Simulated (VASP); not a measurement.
# Ba (P6_3/mmc) in VASP: settings compared, part 2 of 2

VASP 6.6.1. Earlier steps stand in the parts before.

## 3. Single point, HSE06

POSCAR reads:

```
Ba
1.0
    4.4784370925      0.0000000000      0.0000000000
   -2.2392185462      3.8784402913      0.0000000000
    0.0000000000      0.0000000000      7.3391124806
Ba
2
Direct
    0.3333333333      0.6666666667      0.2500000000
    0.6666666667      0.3333333333      0.7500000000
```

INCAR.step1 reads:

```
PREC = Accurate
ENCUT = 400
EDIFF = 1E-5
ISMEAR = -1
SIGMA = 0.1
LREAL = False
LASPH = True
NELM = 120
ALGO = Normal
ISIF = 2
LWAVE = True
NBANDS = 17
GGA = PE
GGA_COMPAT = False
```

INCAR.step2 reads:

```
PREC = Accurate
ENCUT = 400
EDIFF = 1E-6
ISMEAR = -1
SIGMA = 0.1
LREAL = False
LASPH = True
NELM = 120
ALGO = Normal
ISIF = 2
LWAVE = False
LCHARG = True
GGA = PE
LHFCALC = True
HFSCREEN = 0.2079
PRECFOCK = Normal
LELF = True
LVHAR = True
NBANDS = 17
ISTART = 1
GGA_COMPAT = False
```

KPOINTS reads:

```
regular mesh
0
Gamma
  4 4 3
```

Potentials or basis: VASP PAW PBE potentials, release 64 (Ba_sv).

Command:

```console
$ cat potpaw_PBE.64/Ba_sv/POTCAR > POTCAR
$ cp INCAR.step1 INCAR
$ mpirun -np 1 vasp_std > vasp.out
$ cp INCAR.step2 INCAR
$ mpirun -np 1 vasp_std > vasp.out
```

OUTCAR:

```text
PREC = Accurate
   ENCUT = 400
   EDIFF = 1E-6
   ISMEAR = -1
   LREAL = False
   LASPH = True
   NELM = 120
   ISIF = 2
   GGA = PE
   LHFCALC = True
   HFSCREEN = 0.2079
   PRECFOCK = Normal
   ISTART = 1

 ion  position               nearest neighbor table
   1  0.333  0.667  0.250-   2 4.49   2 4.49   2 4.49   2 4.49   2 4.49   2 4.49
   2  0.667  0.333  0.750-   1 4.49   1 4.49   1 4.49   1 4.49   1 4.49   1 4.49

  LATTYP: Found a hexagonal cell.
 ALAT       =     4.4784370925
 C/A-ratio  =     1.6387664556

  Lattice vectors:

 A1 = (   4.4784370925,   0.0000000000,   0.0000000000)
 A2 = (  -2.2392185462,   3.8784402913,   0.0000000000)
 A3 = (   0.0000000000,   0.0000000000,   7.3391124806)

Analysis of symmetry for initial positions (statically):
=====================================================================
 Subroutine PRICEL returns:
 Original cell was already a primitive cell.

 Routine SETGRP: Setting up the symmetry group for a
 hexagonal supercell.

 Subroutine GETGRP returns: Found 24 space group operations
 (whereof 12 operations were pure point group operations)
 out of a pool of 24 trial point group operations.

The static configuration has the point symmetry D_3d.
 The point group associated with its full space group is D_6h.

Analysis of symmetry for dynamics (positions and initial velocities):
=====================================================================
 Subroutine PRICEL returns:
 Original cell was already a primitive cell.

 Routine SETGRP: Setting up the symmetry group for a
 hexagonal supercell.

 Subroutine GETGRP returns: Found 24 space group operations
 (whereof 12 operations were pure point group operations)
[... 106 lines left out ...]
     AMIX_MAG =   1.60;   BMIX_MAG =  1.00
  volume/ion in A,a.u.               =      63.74       430.12
  Fermi-wavevector in a.u.,A,eV,Ry     =   0.882963  1.668558 10.607421  0.779623
  Thomas-Fermi vector in A             =   2.003665
   LORBIT       =      0    0 simple, 1 ext, 2 COOP (PROOUT), +10 PAW based schemes
   GGA     = PE    functional components
   LHFCALC =     T    Hartree Fock is set to
   PRECFOCK=normal    Normal, Fast or Accurate (Low or Medium for compatibility)
   ENCUT4O =  -1.0   cutoff for four orbital integrals eV
   NKREDX  =     1    reduce k-point grid by
   NKREDY  =     1    reduce k-point grid by
   NKREDZ  =     1    reduce k-point grid by
   AEXX    =    0.2500 exact exchange contribution
   HFSCREEN=    0.2079 screening length (either q_TF or 0.3 A-1)
   HFSCREENC=   0.2079 screening length for correlation (either q_TF or 0.3 A-1)
   ENCUTFOCK=  -1.0 apply spherical cutoff to Coloumb kernel
   IVDW    =     0    specifies the selected vdW correction
   LEPSILON=     F    determine dielectric tensor
   LRPA    =     F    only Hartree local field effects (RPA)
 non-spin polarized calculation
  energy-cutoff  :      400.00
  volume of cell :      127.48
 maximum number of plane-waves:      2346
 NGX is ok and might be reduce to    30

 number of electron      20.0000005 magnetization

 Free energy of the ion-electron system (eV)
  ---------------------------------------------------
  ext. energy  EPLUGINS =         0.00000000
  ---------------------------------------------------
  free energy    TOTEN  =        -3.63871857 eV

  energy without entropy =       -3.57670671  energy(sigma->0) =       -3.60771264

 E-fermi :   1.7418     XC(G=0):  -6.2340

 val. band max:        1.6937645463   @ k =   0.2500   0.2500   0.0000
 cond. band min:       2.0183342959   @ k =   0.2500   0.2500   0.0000
 fundamental gap:      0.3245697497
 Fermi energy:         1.7418104040

 k-point     1 :       0.0000    0.0000    0.0000
  band No.  band energies     occupation
      1     -29.6528      2.00000
      2     -29.6102      2.00000
      3     -14.0035      2.00000
      4     -13.5951      2.00000
      5     -13.5951      2.00000
      6     -13.5345      2.00000
[... 137 lines left out ...]
      4     -13.9187      2.00000
      5     -13.7663      2.00000
      6     -13.7274      2.00000
[... 9 lines left out ...]
     16       4.9246      0.00000
     17       5.8471      0.00000

------------------------ aborting loop because EDIFF is reached ----------------------------------------

  FORCE on cell =-STRESS in cart. coord.  units (eV):
  Direction    XX          YY          ZZ          XY          YZ          ZX
  --------------------------------------------------------------------------------------
  -------------------------------------------------------------------------------------
  Total        0.4742266      0.4742266      0.4866077      0.0000000      0.0000000      0.0000000
  in kB        5.9603170      5.9603170      6.1159287      0.0000000      0.0000000      0.0000000
  external PRESSURE =       6.0121876 kB  Pullay stress =       0.0000000 kB

 VOLUME and BASIS-vectors are now :
 -----------------------------------------------------------------------------
  energy-cutoff  :      400.00
  volume of cell :      127.48
      direct lattice vectors                 reciprocal lattice vectors
     4.478437093  0.000000000  0.000000000     0.223292184  0.128917803  0.000000000
    -2.239218546  3.878440291  0.000000000     0.000000000  0.257835605  0.000000000
     0.000000000  0.000000000  7.339112481     0.000000000  0.000000000  0.136256258

 POSITION                                       TOTAL-FORCE (eV/Angst)
 -----------------------------------------------------------------------------------
     -0.00000      2.58563      1.83478         0.000000      0.000000      0.000000
      2.23922      1.29281      5.50433        -0.000000     -0.000000     -0.000000
 -----------------------------------------------------------------------------------
    total drift:                                0.000000     -0.000000      0.000001

  FREE ENERGIE OF THE ION-ELECTRON SYSTEM (eV)
  ---------------------------------------------------
  free  energy   TOTEN  =        -3.6387185658 eV

  energy  without entropy=       -3.5767067141  energy(sigma->0) =       -3.60771264
```

OSZICAR.step1:

```text
N       E                     dE             d eps       ncg     rms          rms(c)
DAV:   1     0.128514278072E+03    0.12851E+03   -0.71186E+03   272   0.774E+02
DAV:   2     0.555706043535E+01   -0.12296E+03   -0.12044E+03   378   0.176E+02
DAV:   3    -0.343271945672E+01   -0.89898E+01   -0.89671E+01   356   0.525E+01
DAV:   4    -0.386126197553E+01   -0.42854E+00   -0.42820E+00   448   0.859E+00
DAV:   5    -0.386361042090E+01   -0.23484E-02   -0.23483E-02   341   0.731E-01    0.225E+00
DAV:   6    -0.386018425392E+01    0.34262E-02   -0.58580E-03   392   0.648E-01    0.133E+00
DAV:   7    -0.385856191896E+01    0.16223E-02   -0.10192E-02   299   0.961E-01    0.526E-02
DAV:   8    -0.385872566290E+01   -0.16374E-03   -0.53876E-04   464   0.109E-01    0.382E-02
DAV:   9    -0.385875338480E+01   -0.27722E-04   -0.13565E-05   262   0.197E-02    0.953E-03
DAV:  10    -0.385875717272E+01   -0.37879E-05   -0.51823E-06   228   0.145E-02
   1 F= -.38587572E+01 E0= -.38165353E+01  d E =-.844438E-01
```

Wall time 14 min (1 thread of Intel Xeon 8259CL, shared host); peak memory 0.31 GiB.

What came out:

```
Free energy            : -3.6387 eV
Pressure               : 0.6 GPa
Band gap on the k mesh : zero (bands 10 and 11 overlap by 0.16 eV)
```

Caveat: the k points lie up to 0.41 Å⁻¹ apart; the PAW data sets were made with another functional, which shifts forces and pressure a little; spin-orbit coupling is left out, which moves the levels of the heavy elements.

The gap in the log of VASP goes by the Fermi energy; the results here count the filled bands.